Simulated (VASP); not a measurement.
Here is a VASP 6.6.1 calculation.

File INCAR:

```
SYSTEM = BeAl15N15
PREC     = Accurate       ! precision mode
ENCUT    = 520            ! plane-wave cutoff, eV
EDIFF    = 1E-6           ! SCF threshold, eV
ISMEAR   = -1             ! smearing method
SIGMA    = 0.01           ! smearing width, eV
LREAL    = Auto         
LASPH    = .TRUE.         ! aspherical terms in the spheres
NELM     = 120            ! most SCF steps
ALGO     = Normal         ! electronic algorithm
ISIF     = 2              ! what is computed and relaxed
LWAVE    = .FALSE.        ! write WAVECAR
LCHARG   = .FALSE.        ! write CHGCAR
GGA      = CA             ! functional
NBANDS   = 82             ! bands
GGA_COMPAT= .FALSE.
```

File KPOINTS:

```
Automatic mesh
0
Gamma
  1 1 1
  0.25 0.25 0.25
```

File POSCAR:

```
BeAl15N15
1.0
    6.2595139128      0.0000000578      0.0000000000
   -3.1297570064      5.4208980350      0.0000000000
    0.0000000000      0.0000000000     10.0348065929
Al Be N
15 1 15
Direct
    0.3383271375      0.1609527868      0.2535734152
    0.3285913152      0.1708158527      0.7449645432
    0.1669681831      0.3323008845      0.9995529478
    0.3338829355      0.6583911993      0.2541862473
    0.1707765476      0.8327267466      0.4954392159
    0.3316526113      0.6668392601      0.7466888273
    0.1672675783      0.8336169026      0.9993052958
    0.8412069453      0.1653359257      0.2542387764
    0.6651405457      0.3277252160      0.4951102623
    0.8317193258      0.1674193211      0.7465544397
    0.6655145462      0.3319554155      0.9992668753
    0.8343395731      0.6646408878      0.2505506988
    0.6674803641      0.8318367710      0.5006740098
    0.8317536705      0.6677436010      0.7475432587
    0.6658200380      0.8333015080      0.9995308199
    0.1345850456      0.3638685666      0.5161039107
    0.1734758297      0.3268268069      0.1906437778
    0.3316029627      0.1677032482      0.9371426987
    0.1633637064      0.3348723966      0.6826271638
    0.3266243711      0.6518085434      0.4433288135
    0.1694792162      0.8273174300      0.1914741270
    0.3310058813      0.6671598943      0.9384478593
    0.1675255755      0.8368938443      0.6857061332
    0.8471315708      0.1725093732      0.4432793849
    0.6716486170      0.3290188096      0.1915438711
    0.8321939966      0.1684127219      0.9384349761
    0.6628661864      0.3326920036      0.6855386895
    0.8342076319      0.6652368414      0.4401494059
    0.6689183042      0.8303868339      0.1909307755
    0.8321471070      0.6672188071      0.9389873691
    0.6662757869      0.8328448207      0.6899583167
```

Potentials or basis: VASP PAW LDA potentials, release 64 (Al, Be, N).

Run with:

```bash
$ cat potpaw_LDA.64/Al/POTCAR potpaw_LDA.64/Be/POTCAR potpaw_LDA.64/N/POTCAR > POTCAR
$ mpirun -np 1 vasp_std > vasp.out
```

(1) What does it give for the band gap on the k mesh?

(2) What does it give for the pressure?

(3) Predict the largest force.

Answers

(1) 2.87 eV.

(2) -10.2 GPa.

(3) 0.378 eV/Å.

Caveat: the k points lie up to 0.58 Å⁻¹ apart.

The LDA single point behind this (31 atoms in its input) took 7 min of wall time on one MPI rank of Intel Xeon 8481C. The host was shared with other jobs.
